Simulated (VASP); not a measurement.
Write the native input for VASP 6.6.1 that does the following.

```
Task                   : single point
Functional             : PBEsol
Potentials or basis    : VASP PAW PBE potentials, release 64 (Tl_d, Cl)
Cutoff                 : 500 eV
k mesh                 : 6 × 6 × 6
Occupations            : gaussian, width 0.01 eV
Spin                   : no spin polarisation
Dipole correction      : no
Further INCAR settings : ALGO = Normal; EDIFF = 1e-06; NBANDS = 17
```

The structure of TlCl lies in POSCAR:

```
TlCl
1.0
    3.7693040770      0.0000000000      0.0000000000
    0.0000000000      3.7693040770      0.0000000000
    0.0000000000      0.0000000000      3.7693040770
Tl Cl
1 1
Direct
   -0.0026530096     -0.0026530096     -0.0026530096
    0.5000000000      0.5000000000      0.5000000000
```

This cell differs from its parent crystal: -0.01, -0.01] A.

These files were run (other wordings do the same):

INCAR

```
SYSTEM = TlCl
  PREC = Accurate
  ENCUT = 500
  EDIFF = 1E-6
  ISMEAR = 0
  SIGMA = 0.01
  LREAL = .False.
  LASPH = .True.
  NELM = 120
  ALGO = Normal
  ISIF = 2
  LWAVE = .False.
  LCHARG = .True.
  GGA = PS
  LELF = .True.
  LVHAR = .True.
  NBANDS = 17
  GGA_COMPAT = .False.
```

KPOINTS

```
regular mesh
0
Gamma
  6 6 6
  0 0 0
```

Potentials or basis: VASP PAW PBE potentials, release 64 (Tl_d, Cl).

Run with:

```sh
$ cat potpaw_PBE.64/Tl_d/POTCAR potpaw_PBE.64/Cl/POTCAR > POTCAR
$ mpirun -np 1 vasp_std > vasp.out
```

Results of the run:

- Pressure: -0.1 GPa
- Largest force: 0.005 eV/Å
- Band gap on the k mesh: 1.80 eV

Caveat: the cell differs from its parent crystal (-0.01, -0.01] A); the PAW data sets were made with another functional, which shifts forces and pressure a little; spin-orbit coupling is left out, which moves the levels of the heavy elements.

Wall time 37 s on 1 thread of Intel Xeon 8259CL, on a shared host, peak memory 0.17 GiB.
